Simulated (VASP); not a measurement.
# Mg2CdTe3 (P3m1) in VASP: single point with HSE06

Aim: the single point of Mg2CdTe3 with HSE06.

Everything below comes from runs of VASP 6.6.1. Logs are shortened: lines on timing, memory, paths and dates and some standing lists are left out, and cuts for length are marked.

## (1) The cell of the first run

The structure is trigonal, space group P3m1 (No. 156). Conventional cell: a = 4.633 Å, b = 4.633 Å, c = 11.316 Å, α = 90.00°, β = 90.00°, γ = 120.00°. Mg (site symmetry 3m) has 4 Te at 2.82 Å within 3.7 Å. Within 3.7 Å of Mg (site symmetry 3m) lie 4 Te at 2.82 to 2.83 Å. Cd (site symmetry 3m) has 4 Te at 2.85 to 2.86 Å within 3.8 Å. Within 3.7 Å of Te (site symmetry 3m) lie 3 Mg at 2.82 Å and 1 Cd at 2.86 Å. Within 3.7 Å of Te (site symmetry 3m) lie 1 Mg at 2.82 Å and 3 Cd at 2.85 Å. Within 3.7 Å of Te (site symmetry 3m) lie 4 Mg at 2.82 to 2.83 Å.

## (2) Single point, HSE06

POSCAR reads:

```
Mg2CdTe3
1.0
    4.6332198300      0.0000000000      0.0000000000
   -2.3166099150      4.0124860741      0.0000000000
    0.0000000000      0.0000000000     11.3162888000
Mg Cd Te
2 1 3
Direct
    0.3333333333      0.6666666667      0.9993960000
    0.6666666667      0.3333333333      0.6692520000
    0.0000000000      0.0000000000      0.3320900000
    0.0000000000      0.0000000000      0.0791730000
    0.6666666667      0.3333333333      0.4201980000
    0.3333333333      0.6666666667      0.7498910000
```

INCAR.step1 reads:

```
SYSTEM = Mg2CdTe3
ALGO     = Normal         ! electronic algorithm
EDIFF    = 1E-5           ! SCF threshold, eV
ENCUT    = 520            ! plane-wave cutoff, eV
GGA      = PE             ! functional
ISIF     = 2              ! what is computed and relaxed
ISMEAR   = 0              ! smearing method
KPAR     = 4            
LASPH    = .True.         ! aspherical terms in the spheres
LCHARG   = .False.        ! write CHGCAR
LREAL    = .False.        ! projectors in reciprocal space
LWAVE    = .True.         ! write WAVECAR
NBANDS   = 26             ! bands
NELM     = 80             ! most SCF steps
PREC     = Accurate       ! precision mode
SIGMA    = 0.02           ! smearing width, eV
```

INCAR.step2 reads:

```
SYSTEM = Mg2CdTe3
ALGO     = Normal         ! electronic algorithm
EDIFF    = 1E-6           ! SCF threshold, eV
ENCUT    = 520            ! plane-wave cutoff, eV
GGA      = PE             ! functional
HFSCREEN = 0.2079         ! screening, 1/A
ISIF     = 2              ! what is computed and relaxed
ISMEAR   = 0              ! smearing method
ISTART   = 1            
KPAR     = 4            
LASPH    = .True.         ! aspherical terms in the spheres
LCHARG   = .False.        ! write CHGCAR
LHFCALC  = .True.         ! exact exchange
LREAL    = .False.        ! projectors in reciprocal space
LWAVE    = .False.        ! write WAVECAR
NBANDS   = 26             ! bands
NELM     = 80             ! most SCF steps
PREC     = Accurate       ! precision mode
PRECFOCK = Fast         
SIGMA    = 0.02           ! smearing width, eV
```

KPOINTS reads:

```
k-points
0
Gamma
  6 6 2
  0 0 0
```

Potentials or basis: VASP PAW PBE potentials, release 64 (Mg, Cd, Te).

Command:

```sh
$ cat potpaw_PBE.64/Mg/POTCAR potpaw_PBE.64/Cd/POTCAR potpaw_PBE.64/Te/POTCAR > POTCAR
$ cp INCAR.step1 INCAR
$ mpirun -np 4 vasp_std > vasp.out
$ cp INCAR.step2 INCAR
$ mpirun -np 4 vasp_std > vasp.out
```

OUTCAR:

```text
SYSTEM = Mg2CdTe3
   EDIFF = 1E-6
   ENCUT = 520
   GGA = PE
   HFSCREEN = 0.2079
   ISIF = 2
   ISMEAR = 0
   ISTART = 1
   LASPH = .True.
   LHFCALC = .True.
   LREAL = .False.
   NELM = 80
   PREC = Accurate
   PRECFOCK = Fast

 ion  position               nearest neighbor table
   1  0.333  0.667  0.999-   4 2.82   4 2.82   4 2.82   6 2.82
   2  0.667  0.333  0.669-   5 2.82   6 2.83   6 2.83   6 2.83
   3  0.000  0.000  0.332-   5 2.85   5 2.85   5 2.85   4 2.86
   4  0.000  0.000  0.079-   1 2.82   1 2.82   1 2.82   3 2.86
   5  0.667  0.333  0.420-   2 2.82   3 2.85   3 2.85   3 2.85
   6  0.333  0.667  0.750-   1 2.82   2 2.83   2 2.83   2 2.83

  LATTYP: Found a hexagonal cell.
 ALAT       =     4.6332198300
 C/A-ratio  =     2.4424243216

  Lattice vectors:

 A1 = (   4.6332198300,   0.0000000000,   0.0000000000)
 A2 = (  -2.3166099150,   4.0124860741,   0.0000000000)
 A3 = (   0.0000000000,   0.0000000000,  11.3162888000)

Analysis of symmetry for initial positions (statically):
=====================================================================
 Subroutine PRICEL returns:
 Original cell was already a primitive cell.

 Routine SETGRP: Setting up the symmetry group for a
 hexagonal supercell.

 Subroutine GETGRP returns: Found  6 space group operations
 (whereof  6 operations were pure point group operations)
 out of a pool of 24 trial point group operations.

The static configuration has the point symmetry C_3v.

Analysis of symmetry for dynamics (positions and initial velocities):
=====================================================================
 Subroutine PRICEL returns:
 Original cell was already a primitive cell.

 Routine SETGRP: Setting up the symmetry group for a
 hexagonal supercell.

 Subroutine GETGRP returns: Found  6 space group operations
 (whereof  6 operations were pure point group operations)
 out of a pool of 24 trial point group operations.

The dynamic configuration has the point symmetry C_3v.

 Subroutine INISYM returns: Found  6 space group operations
 (whereof  6 operations are pure point group operations),
 and found     1 'primitive' translations

----------------------------------------------------------------------------------------

[... 96 lines left out ...]
   ISYM   =      3    0-nonsym 1-usesym 2-fastsym
   POTIM  = 0.5000    time-step for ionic-motion
   TEBEG  =    0.0;   TEEND  =   0.0 temperature during run
   PSTRESS=    0.0 pullay stress
   NELECT =      34.0000    total number of electrons
   NUPDOWN=      -1.0000    fix difference up-down
   EMIN   =  10.00;   EMAX   =-10.00  energy-range for DOS
   EFERMI =   0.00;   METHOD = LEGACY
   ISMEAR =     0;   SIGMA  =   0.02  broadening in eV -4-tet -1-fermi 0-gaus
   EFERMI_NEDOS =   21; number of points for ismear=-14 and -15
   IALGO  =     38    algorithm
   IMIX   =      1    mixing-type and parameters
     AMIX     =   0.40;   BMIX     =  1.00
     AMIX_MAG =   1.60;   BMIX_MAG =  1.00
  volume/ion in A,a.u.               =      35.06       236.62
  Fermi-wavevector in a.u.,A,eV,Ry     =   0.891732  1.685129 10.819160  0.795186
  Thomas-Fermi vector in A             =   2.013590
   LORBIT       =      0    0 simple, 1 ext, 2 COOP (PROOUT), +10 PAW based schemes
   GGA     = PE    functional components
   LHFCALC =     T    Hartree Fock is set to
   PRECFOCK=fast      Normal, Fast or Accurate (Low or Medium for compatibility)
   ENCUT4O =  -1.0   cutoff for four orbital integrals eV
   NKREDX  =     1    reduce k-point grid by
   NKREDY  =     1    reduce k-point grid by
   NKREDZ  =     1    reduce k-point grid by
   AEXX    =    0.2500 exact exchange contribution
   HFSCREEN=    0.2079 screening length (either q_TF or 0.3 A-1)
   HFSCREENC=   0.2079 screening length for correlation (either q_TF or 0.3 A-1)
   ENCUTFOCK=  -1.0 apply spherical cutoff to Coloumb kernel
   IVDW    =     0    specifies the selected vdW correction
   LEPSILON=     F    determine dielectric tensor
   LRPA    =     F    only Hartree local field effects (RPA)
 non-spin polarized calculation
 Gauss-broadening in eV      SIGMA  =   0.02
  energy-cutoff  :      520.00
  volume of cell :      210.38
 maximum number of plane-waves:      5713
 NGX is ok and might be reduce to    36

 number of electron      34.0000003 magnetization

 Free energy of the ion-electron system (eV)
  ---------------------------------------------------
  ext. energy  EPLUGINS =         0.00000000
  ---------------------------------------------------
  free energy    TOTEN  =       -21.13075723 eV

  energy without entropy =      -21.13075723  energy(sigma->0) =      -21.13075723

 E-fermi :   1.4596     XC(G=0):  -6.6805

 val. band max:        1.3632562822   @ k =   0.0000   0.0000   0.0000
 cond. band min:       3.5773755373   @ k =   0.0000   0.0000   0.0000
 fundamental gap:      2.2141192551
 Fermi energy:         1.4595571489

 k-point     1 :       0.0000    0.0000    0.0000
  band No.  band energies     occupation
      1     -10.0890      2.00000
      2      -9.7957      2.00000
      3      -9.5714      2.00000
      4      -7.7882      2.00000
      5      -7.7882      2.00000
      6      -7.5971      2.00000
[... 395 lines left out ...]
     25       8.3013      0.00000
     26       8.4506      0.00000

------------------------ aborting loop because EDIFF is reached ----------------------------------------

  FORCE on cell =-STRESS in cart. coord.  units (eV):
  Direction    XX          YY          ZZ          XY          YZ          ZX
  --------------------------------------------------------------------------------------
  -------------------------------------------------------------------------------------
  Total       -1.2239160     -1.2239160     -1.2088455     -0.0000000     -0.0000000     -0.0000000
  in kB       -9.3209836     -9.3209836     -9.2062109     -0.0000000     -0.0000000     -0.0000000
  external PRESSURE =      -9.2827260 kB  Pullay stress =       0.0000000 kB

 VOLUME and BASIS-vectors are now :
 -----------------------------------------------------------------------------
  energy-cutoff  :      520.00
  volume of cell :      210.38
      direct lattice vectors                 reciprocal lattice vectors
     4.633219830  0.000000000  0.000000000     0.215832625  0.124611024  0.000000000
    -2.316609915  4.012486074  0.000000000     0.000000000  0.249222049  0.000000000
     0.000000000  0.000000000 11.316288800     0.000000000  0.000000000  0.088368194

 POSITION                                       TOTAL-FORCE (eV/Angst)
 -----------------------------------------------------------------------------------
     -0.00000      2.67499     11.30945        -0.000000      0.000000     -0.010561
      2.31661      1.33750      7.57345        -0.000000      0.000000     -0.008684
      0.00000      0.00000      3.75803         0.000000      0.000000      0.008918
      0.00000      0.00000      0.89594        -0.000000     -0.000000      0.008794
      2.31661      1.33750      4.75508        -0.000000      0.000000     -0.008023
     -0.00000      2.67499      8.48598        -0.000000      0.000000      0.009556
 -----------------------------------------------------------------------------------
    total drift:                                0.000000      0.000000     -0.000712

  FREE ENERGIE OF THE ION-ELECTRON SYSTEM (eV)
  ---------------------------------------------------
  free  energy   TOTEN  =       -21.1307572253 eV

  energy  without entropy=      -21.1307572253  energy(sigma->0) =      -21.13075723
```

OSZICAR.step1:

```text
N       E                     dE             d eps       ncg     rms          rms(c)
DAV:   1     0.159154543931E+03    0.15915E+03   -0.12548E+04   728   0.104E+03
DAV:   2    -0.712599625311E+01   -0.16628E+03   -0.15812E+03   828   0.210E+02
DAV:   3    -0.180724692566E+02   -0.10946E+02   -0.10890E+02   920   0.530E+01
DAV:   4    -0.182596998602E+02   -0.18723E+00   -0.18714E+00  1000   0.695E+00
DAV:   5    -0.182617634682E+02   -0.20636E-02   -0.20635E-02   940   0.793E-01    0.625E+00
DAV:   6    -0.176574809209E+02    0.60428E+00   -0.10144E+00   856   0.693E+00    0.484E+00
DAV:   7    -0.175950159052E+02    0.62465E-01   -0.51991E-01   906   0.306E+00    0.198E+00
DAV:   8    -0.176021638433E+02   -0.71479E-02   -0.31840E-02   854   0.143E+00    0.831E-01
DAV:   9    -0.176035819112E+02   -0.14181E-02   -0.50788E-03   848   0.483E-01    0.165E-01
DAV:  10    -0.176037474994E+02   -0.16559E-03   -0.13675E-03   866   0.279E-01    0.732E-02
DAV:  11    -0.176038386583E+02   -0.91159E-04   -0.17847E-04   852   0.738E-02    0.240E-02
DAV:  12    -0.176039097841E+02   -0.71126E-04   -0.60187E-05   774   0.327E-02    0.891E-03
DAV:  13    -0.176039227861E+02   -0.13002E-04   -0.16158E-05   732   0.196E-02    0.372E-03
DAV:  14    -0.176039241038E+02   -0.13177E-05   -0.23792E-06   596   0.765E-03
   1 F= -.17603924E+02 E0= -.17603924E+02  d E =-.249232E-18
```

It took 39 min on 4 MPI ranks of Intel Xeon Platinum 8259CL at 2.50GHz (Skylake/Cascade Lake), shared host; peak memory 0.52 GiB.

What came out:

| Property | Result |
| --- | --- |
| Free energy | -21.1308 eV |
| Pressure | -0.9 GPa |
| Largest force | 0.011 eV/Å |
| Band gap on the k mesh | 2.21 eV |

Forces in eV/Å, atoms in the order of the input:
```
Mg   0.000  0.000 -0.011
Mg   0.000  0.000 -0.009
Cd   0.000  0.000  0.009
Te   0.000  0.000  0.009
Te   0.000  0.000 -0.008
Te   0.000  0.000  0.010
```

Caveat: the PAW data sets were made with another functional, which shifts forces and pressure a little; spin-orbit coupling is left out, which moves the levels of the heavy elements.
